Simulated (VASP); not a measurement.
# CaF2 (Fm-3m) in VASP: further runs

Runs on CaF2. Level: PBEsol. Tasks: elastic constants.

Program: VASP 6.6.1. These are calculated values, not measurements. Logs are shortened: lines on timing, memory, paths and dates and some standing lists are left out, and cuts for length are marked.

## Step 1: The cell of the first run

The structure is cubic, space group Fm-3m (No. 225). Conventional cell: a = 5.118 Å, b = 5.118 Å, c = 5.118 Å, α = 90.00°, β = 90.00°, γ = 90.00°. Ca (site symmetry m-3m) has 8 F at 2.22 Å within 2.9 Å. F (site symmetry -43m) has 4 Ca at 2.22 Å and 6 F at 2.56 Å within 2.9 Å.

## Step 2: Elastic constants, PBEsol

Contents of INCAR:

```
ALGO     = Normal         # electronic algorithm
EDIFF    = 1E-8           # SCF threshold, eV
ENCUT    = 600            # plane-wave cutoff, eV
GGA      = PS             # functional
GGA_COMPAT= False        
IBRION   = 6              # ionic algorithm
ISIF     = 3              # what is computed and relaxed
ISMEAR   = 0              # smearing method
LASPH    = True           # aspherical terms in the spheres
LCHARG   = True           # write CHGCAR
LREAL    = False          # projectors in reciprocal space
LWAVE    = False          # write WAVECAR
NELM     = 120            # most SCF steps
NFREE    = 2            
NSW      = 1              # ionic steps
POTIM    = 0.015          # step
PREC     = Accurate       # precision mode
SIGMA    = 0.01           # smearing width, eV
```

Contents of KPOINTS:

```
k-points
0
Gamma
  8 8 8
```

Contents of POSCAR:

```
CaF2
1.0
    0.0000000000      2.5591556322      2.5591556322
    2.5591556322      0.0000000000      2.5591556322
    2.5591556322      2.5591556322      0.0000000000
Ca F
1 2
Direct
    0.0000000000      0.0000000000      0.0000000000
    0.2500000000      0.2500000000      0.2500000000
    0.7500000000      0.7500000000      0.7500000000
```

Potentials or basis: VASP PAW PBE potentials, release 64 (Ca_sv, F).

The run is started by

```
$ cat potpaw_PBE.64/Ca_sv/POTCAR potpaw_PBE.64/F/POTCAR > POTCAR
$ mpirun -np 1 vasp_std > vasp.out
```

OUTCAR:

```text
EDIFF = 1E-8
   ENCUT = 600
   GGA = PS
   IBRION = 6
   ISIF = 3
   ISMEAR = 0
   LASPH = True
   LREAL = False
   NELM = 120
   NFREE = 2
   NSW = 1
   POTIM = 0.015
   PREC = Accurate

 ion  position               nearest neighbor table
   1  0.000  0.000  0.000-   2 2.22   3 2.22   3 2.22   3 2.22   3 2.22   2 2.22   2 2.22   2 2.22

   2  0.250  0.250  0.250-   1 2.22   1 2.22   1 2.22   1 2.22
   3  0.750  0.750  0.750-   1 2.22   1 2.22   1 2.22   1 2.22

  LATTYP: Found a face centered cubic cell.
 ALAT       =     5.1183112644

  Lattice vectors:

 A1 = (   0.0000000000,   2.5591556322,   2.5591556322)
 A2 = (   2.5591556322,   0.0000000000,   2.5591556322)
 A3 = (   2.5591556322,   2.5591556322,   0.0000000000)

Analysis of symmetry for initial positions (statically):
=====================================================================
 Subroutine PRICEL returns:
 Original cell was already a primitive cell.

 Routine SETGRP: Setting up the symmetry group for a
 face centered cubic supercell.

 Subroutine GETGRP returns: Found 48 space group operations
 (whereof 48 operations were pure point group operations)
 out of a pool of 48 trial point group operations.

The static configuration has the point symmetry O_h .

Analysis of symmetry for dynamics (positions and initial velocities):
=====================================================================
 Subroutine PRICEL returns:
 Original cell was already a primitive cell.

 Routine SETGRP: Setting up the symmetry group for a
 face centered cubic supercell.

 Subroutine GETGRP returns: Found 48 space group operations
 (whereof 48 operations were pure point group operations)
 out of a pool of 48 trial point group operations.

The dynamic configuration has the point symmetry O_h .

 Subroutine INISYM returns: Found 48 space group operations
 (whereof 48 operations are pure point group operations),
 and found     1 'primitive' translations

----------------------------------------------------------------------------------------

                                     Primitive cell

  volume of cell :      33.5212

  direct lattice vectors                    reciprocal lattice vectors
     0.000000000  2.559155632  2.559155632    -0.195376941  0.195376941  0.195376941
     2.559155632  0.000000000  2.559155632     0.195376941 -0.195376941  0.195376941
     2.559155632  2.559155632  0.000000000     0.195376941  0.195376941 -0.195376941

  length of vectors
     3.619192603  3.619192603  3.619192603     0.338402789  0.338402789  0.338402789

  position of ions in fractional coordinates (direct lattice)
     0.000000000  0.000000000  0.000000000
     0.250000000  0.250000000  0.250000000
     0.750000000  0.750000000  0.750000000

  ion indices of the primitive-cell ions
   primitive index   ion index
                 1           1
                 2           2
                 3           3

----------------------------------------------------------------------------------------

 KPOINTS: k-points

Automatic generation of k-mesh.
 Grid dimensions read from file:
 generate k-points for:    8    8    8

 Generating k-lattice:

  Cartesian coordinates                     Fractional coordinates (reciprocal lattice)
    -0.024422118  0.024422118  0.024422118     0.125000000  0.000000000  0.000000000
     0.024422118 -0.024422118  0.024422118     0.000000000  0.125000000  0.000000000
     0.024422118  0.024422118 -0.024422118     0.000000000  0.000000000  0.125000000

  Length of vectors
     0.042300349  0.042300349  0.042300349

[... 70 lines left out ...]
   IALGO  =     38    algorithm
   IMIX   =      4    mixing-type and parameters
     AMIX     =   0.40;   BMIX     =  1.00
     AMIX_MAG =   1.60;   BMIX_MAG =  1.00
  volume/ion in A,a.u.               =      11.17        75.40
  Fermi-wavevector in a.u.,A,eV,Ry     =   1.464553  2.767605 29.183363  2.144917
  Thomas-Fermi vector in A             =   2.580516
   LORBIT       =      0    0 simple, 1 ext, 2 COOP (PROOUT), +10 PAW based schemes
   GGA     = PS    functional components
   LHFCALC =     F    Hartree Fock is set to
   AEXX    =    0.0000 exact exchange contribution
   IVDW    =     0    specifies the selected vdW correction
   LEPSILON=     F    determine dielectric tensor
   LRPA    =     F    only Hartree local field effects (RPA)
 finite differences with symmetry
 non-spin polarized calculation
 Gauss-broadening in eV      SIGMA  =   0.01
  energy-cutoff  :      600.00
  volume of cell :       33.52
 maximum number of plane-waves:      1139
 NGX is ok and might be reduce to    30
   NGX = 15   NGY = 15   NGZ = 15

--------------------------------------- Ionic step        1  -------------------------------------------

 number of electron      23.9999988 magnetization

 Free energy of the ion-electron system (eV)
  ---------------------------------------------------
  ext. energy  EPLUGINS =         0.00000000
  ---------------------------------------------------
  free energy    TOTEN  =       -17.49731931 eV

  energy without entropy =      -17.49731931  energy(sigma->0) =      -17.49731931

------------------------ aborting loop because EDIFF is reached ----------------------------------------

  FORCE on cell =-STRESS in cart. coord.  units (eV):
  Direction    XX          YY          ZZ          XY          YZ          ZX
  --------------------------------------------------------------------------------------
  -------------------------------------------------------------------------------------
  Total        4.7795101      4.7795101      4.7795101     -0.0000000      0.0000000      0.0000000
  in kB      228.4409070    228.4409070    228.4409070     -0.0000000      0.0000000      0.0000000
  external PRESSURE =     228.4409070 kB  Pullay stress =       0.0000000 kB
[... 92 lines left out ...]
  FREE ENERGIE OF THE ION-ELECTRON SYSTEM (eV)
  ---------------------------------------------------
  free  energy   TOTEN  =       -17.4190110847 eV

  energy  without entropy=      -17.4190110847  energy(sigma->0) =      -17.41901108

[... ionic steps 4 to 14 ...]

--------------------------------------- Ionic step       15  -------------------------------------------

 number of electron      23.9999988 magnetization

------------------------ aborting loop because EDIFF is reached ----------------------------------------
[... 69 lines left out ...]
--------------------------------------- Ionic step       17  -------------------------------------------

 number of electron      23.9999992 magnetization

 Free energy of the ion-electron system (eV)
  ---------------------------------------------------
  ext. energy  EPLUGINS =         0.00000000
  ---------------------------------------------------
  free energy    TOTEN  =       -17.49633555 eV

  energy without entropy =      -17.49633555  energy(sigma->0) =      -17.49633555

 E-fermi :   0.1402     XC(G=0): -10.9432

 val. band max:        0.0882730838   @ k =   0.0000   0.5000   0.5000
 cond. band min:       8.3767455316   @ k =   0.0000   0.0000   0.0000
 fundamental gap:      8.2884724478
 Fermi energy:         0.1401987752

 k-point     1 :       0.0000    0.0000    0.0000
  band No.  band energies     occupation
      1     -34.8768      2.00000
      2     -20.2472      2.00000
      3     -19.1366      2.00000
      4     -15.8754      2.00000
      5     -15.8726      2.00000
      6     -15.8704      2.00000
[... 433 lines left out ...]
      3     -20.0736      2.00000
      4     -16.0328      2.00000
      5     -15.6535      2.00000
      6     -15.2490      2.00000
[... 8 lines left out ...]
     15      11.1568      0.00000
     16      11.6491      0.00000

 [... further k-points ...]

------------------------ aborting loop because EDIFF is reached ----------------------------------------

  FORCE on cell =-STRESS in cart. coord.  units (eV):
  Direction    XX          YY          ZZ          XY          YZ          ZX
  --------------------------------------------------------------------------------------
  -------------------------------------------------------------------------------------
  Total        4.7834533      4.7825180      4.7825180      0.0000000      0.1195538      0.0000000
  in kB      228.6293763    228.5846713    228.5846713      0.0000000      5.7141811      0.0000000
  external PRESSURE =     228.5995729 kB  Pullay stress =       0.0000000 kB
[... 18 lines left out ...]
  FREE ENERGIE OF THE ION-ELECTRON SYSTEM (eV)
  ---------------------------------------------------
  free  energy   TOTEN  =       -17.4963355465 eV

  energy  without entropy=      -17.4963355465  energy(sigma->0) =      -17.49633555

 INTERNAL STRAIN TENSORS FROM STRAINED CELLS
 ============================================

 INTERNAL STRAIN TENSOR FOR ION    1 for displacements in x,y,z  (eV/Angst):
          X           Y           Z          XY          YZ          ZX
  --------------------------------------------------------------------------------
  x     0.00000     0.00000     0.00000    -0.00000     0.00000     0.00000
  y    -0.00000    -0.00000    -0.00000    -0.00000    -0.00000    -0.00000
  z    -0.00000     0.00000    -0.00000    -0.00000     0.00000    -0.00000

 INTERNAL STRAIN TENSORS FROM DISPLACED ATOMS
 ============================================

 INTERNAL STRAIN TENSOR FOR ION    1 for displacements in x,y,z  (eV/Angst):
          X           Y           Z          XY          YZ          ZX
  --------------------------------------------------------------------------------
  x     0.00000     0.00000     0.00000     0.00000     0.00000     0.00000
  y     0.00000     0.00000     0.00000     0.00000     0.00000     0.00000
  z     0.00000     0.00000     0.00000     0.00000     0.00000     0.00000

 INTERNAL STRAIN TENSOR FOR ION    3 for displacements in x,y,z  (eV/Angst):
          X           Y           Z          XY          YZ          ZX
  --------------------------------------------------------------------------------
  x    -0.00000     0.00000     0.00000     0.00000     7.97175     0.00000
  y     0.00000    -0.00000     0.00000     0.00000     0.00000     7.97175
  z     0.00000     0.00000    -0.00000     7.97175     0.00000     0.00000

 Eigenvectors and eigenvalues of the dynamical matrix
 ----------------------------------------------------

   1 f  =   12.611967 THz    79.243324 2PiTHz  420.689928 cm-1    52.158880 meV
             X         Y         Z           dx          dy          dz
      0.000000  0.000000  0.000000     0.000000    0.000000    0.000000
      1.279578  1.279578  1.279578     0.118589   -0.032147    0.696350
      3.838733  3.838733  3.838733    -0.118589    0.032147   -0.696350
[... 43 lines left out ...]
   9 f/i=    0.003261 THz     0.020492 2PiTHz    0.108788 cm-1     0.013488 meV
             X         Y         Z           dx          dy          dz
      0.000000  0.000000  0.000000    -0.150937    0.700176   -0.004403
      1.279578  1.279578  1.279578    -0.103979    0.482344   -0.003033
      3.838733  3.838733  3.838733    -0.103979    0.482344   -0.003033

--------------------------------------------------------------------------------------------------------

 ELASTIC MODULI CONTR FROM IONIC RELAXATION (kBar)
 Direction    XX          YY          ZZ          XY          YZ          ZX
 --------------------------------------------------------------------------------
 XX          -0.0000      0.0000      0.0000     -0.0000      0.0000     -0.0000
 YY           0.0000     -0.0000      0.0000     -0.0000     -0.0000      0.0000
 ZZ           0.0000      0.0000     -0.0000      0.0000     -0.0000     -0.0000
 XY          -0.0000     -0.0000      0.0000   -491.3103      0.0000      0.0000
 YZ           0.0000     -0.0000     -0.0000      0.0000   -491.3103      0.0000
 ZX          -0.0000      0.0000     -0.0000      0.0000      0.0000   -491.3103
 --------------------------------------------------------------------------------

 TOTAL ELASTIC MODULI (kBar)
 Direction    XX          YY          ZZ          XY          YZ          ZX
 --------------------------------------------------------------------------------
 XX        2519.5786   1119.1886   1119.1886     -0.0000      0.0000     -0.0000
 YY        1119.1886   2519.5786   1119.1886      0.0000     -0.0000      0.0000
 ZZ        1119.1886   1119.1886   2519.5786      0.0000      0.0000      0.0000
 XY          -0.0000      0.0000      0.0000    462.2297      0.0000      0.0000
 YZ           0.0000     -0.0000      0.0000      0.0000    462.2297      0.0000
 ZX          -0.0000      0.0000      0.0000      0.0000      0.0000    462.2297
 --------------------------------------------------------------------------------
```

Wall time 19 min (1 thread of Intel Xeon 8259CL, shared host); peak memory 0.32 GiB.

What came out:

```yaml
Elastic_constants_C11_C12_C44: 275, 135, 46 GPa
Voigt_bulk_modulus: 181 GPa
Highest_phonon_frequency_at_Γ_LO-TO_splitting_left_out: 421 cm⁻¹
```

Phonon frequencies in cm⁻¹ (negative: imaginary):
| q point | frequencies |
| --- | --- |
| (0.000, 0.000, 0.000) | 0 0 0 380 380 380 421 421 421 |

Elastic tensor in Voigt notation (GPa, in the Cartesian axes of the cell as first typed):
```
275 135 135   0   0   0
135 275 135   0   0   0
135 135 275   0   0   0
  0   0   0  46   0   0
  0   0   0   0  46   0
  0   0   0   0   0  46
```

Clamped-ion elastic tensor (GPa):
```
275 135 135   0   0   0
135 275 135   0   0   0
135 135 275   0   0   0
  0   0   0  95   0   0
  0   0   0   0  95   0
  0   0   0   0   0  95
```

Pressure term: the cell is under a pressure of 22.8 GPa, the mean of the first three numbers on OUTCAR's first "in kB" line. With IBRION = 6, VASP's tables follow a convention in which the nine constants of the upper-left block (C11, C12, …, C33) lack the cell's pressure, while stability, moduli and sound speeds follow from the slopes of stress against strain, which include it. So 22.8 GPa was added to those nine, and the others, such as C44, are unchanged. That makes C11 275 GPa in place of 252, and the Voigt bulk modulus 181 GPa in place of 159. The table in the OUTCAR excerpt is as VASP printed it.

Caveat: the cell is under stress, which shifts elastic constants; the PAW data sets were made with another functional, which shifts forces and pressure a little.

## Step 3: Elastic constants, PBEsol

This run uses another cell than the first one, of 12.00 Å³/atom.

Contents of INCAR:

```
PREC = Accurate ; ENCUT = 600
EDIFF = 1E-8 ; ISMEAR = 0
SIGMA = 0.01 ; LREAL = False
LASPH = True ; NELM = 120
ALGO = Normal ; ISIF = 3
LWAVE = False ; LCHARG = False
GGA = PS ; IBRION = 6
NFREE = 2 ; POTIM = 0.015
NSW = 1 ; GGA_COMPAT = False
```

Contents of KPOINTS:

```
regular mesh
0
Gamma
  8 8 8
```

Contents of POSCAR:

```
CaF2
1.0
    0.0000000000      2.6204846986      2.6204846986
    2.6204846986      0.0000000000      2.6204846986
    2.6204846986      2.6204846986      0.0000000000
Ca F
1 2
Direct
    0.0000000000      0.0000000000      0.0000000000
    0.2500000000      0.2500000000      0.2500000000
    0.7500000000      0.7500000000      0.7500000000
```

Potentials or basis: VASP PAW PBE potentials, release 64 (Ca_sv, F).

The run is started by

```
$ cat potpaw_PBE.64/Ca_sv/POTCAR potpaw_PBE.64/F/POTCAR > POTCAR
$ mpirun -np 1 vasp_std > vasp.out
```

Wall time 21 min (1 thread of Intel Xeon 8259CL, shared host); peak memory 0.33 GiB.

The run converged. Its results:

- Elastic constants C11, C12, C44: 224, 93, 43 GPa
- Voigt bulk modulus: 136 GPa
- Highest phonon frequency at Γ, LO-TO splitting left out: 379 cm⁻¹

Phonon frequencies in cm⁻¹ (negative: imaginary):
```
              q point                    frequencies
(0.000, 0.000, 0.000)  0 0 0 328 328 328 379 379 379
```

Elastic tensor in Voigt notation (GPa, in the Cartesian axes of the cell as first typed):
```
224  93  93   0   0   0
 93 224  93   0   0   0
 93  93 224   0   0   0
  0   0   0  43   0   0
  0   0   0   0  43   0
  0   0   0   0   0  43
```

Clamped-ion elastic tensor (GPa):
```
224  93  93   0   0   0
 93 224  93   0   0   0
 93  93 224   0   0   0
  0   0   0  70   0   0
  0   0   0   0  70   0
  0   0   0   0   0  70
```

Pressure term: here the cell is under a pressure of 11.5 GPa, so 11.5 GPa was added to the nine constants of the upper-left block (C11, C12, …, C33). That makes C11 224 GPa in place of 212, and the Voigt bulk modulus 136 GPa in place of 125.

Caveat: the cell is under stress, which shifts elastic constants; the PAW data sets were made with another functional, which shifts forces and pressure a little.

## Step 4: Elastic constants, PBEsol

This run uses another cell than the first one, of 12.61 Å³/atom.

Contents of INCAR:

```
PREC = Accurate
ENCUT = 600
EDIFF = 1E-8
ISMEAR = 0
SIGMA = 0.01
LREAL = False
LASPH = True
NELM = 120
ALGO = Normal
ISIF = 3
LWAVE = False
LCHARG = False
GGA = PS
IBRION = 6
NFREE = 2
POTIM = 0.015
NSW = 1
GGA_COMPAT = False
```

KPOINTS is that of step 3.

Contents of POSCAR:

```
CaF2
1.0
    0.0000000000      2.6642518960      2.6642518960
    2.6642518960      0.0000000000      2.6642518960
    2.6642518960      2.6642518960      0.0000000000
Ca F
1 2
Direct
    0.0000000000      0.0000000000      0.0000000000
    0.2500000000      0.2500000000      0.2500000000
    0.7500000000      0.7500000000      0.7500000000
```

The run is started by

```
$ cat potpaw_PBE.64/Ca_sv/POTCAR potpaw_PBE.64/F/POTCAR > POTCAR
$ mpirun -np 1 vasp_std > vasp.out
```

Wall time 23 min (1 thread of Intel Xeon 8259CL, shared host); peak memory 0.33 GiB.

The run converged. Its results:

```yaml
Elastic_constants_C11_C12_C44: 193, 69, 38 GPa
Voigt_bulk_modulus: 110 GPa
Highest_phonon_frequency_at_Γ_LO-TO_splitting_left_out: 349 cm⁻¹
```

Phonon frequencies in cm⁻¹ (negative: imaginary):
```tsv
q point	frequencies
(0.000, 0.000, 0.000)	0 0 0 292 292 292 349 349 349
```

Elastic tensor in Voigt notation (GPa, in the Cartesian axes of the cell as first typed):
```
193  69  69   0   0   0
 69 193  69   0   0   0
 69  69 193   0   0   0
  0   0   0  38   0   0
  0   0   0   0  38   0
  0   0   0   0   0  38
```

Clamped-ion elastic tensor (GPa):
```
193  69  69   0   0   0
 69 193  69   0   0   0
 69  69 193   0   0   0
  0   0   0  55   0   0
  0   0   0   0  55   0
  0   0   0   0   0  55
```

Pressure term: here the cell is under a pressure of 5.3 GPa, so 5.3 GPa was added to the nine constants of the upper-left block (C11, C12, …, C33). That makes C11 193 GPa in place of 188, and the Voigt bulk modulus 110 GPa in place of 105.

Caveat: the cell is under stress, which shifts elastic constants; the PAW data sets were made with another functional, which shifts forces and pressure a little.
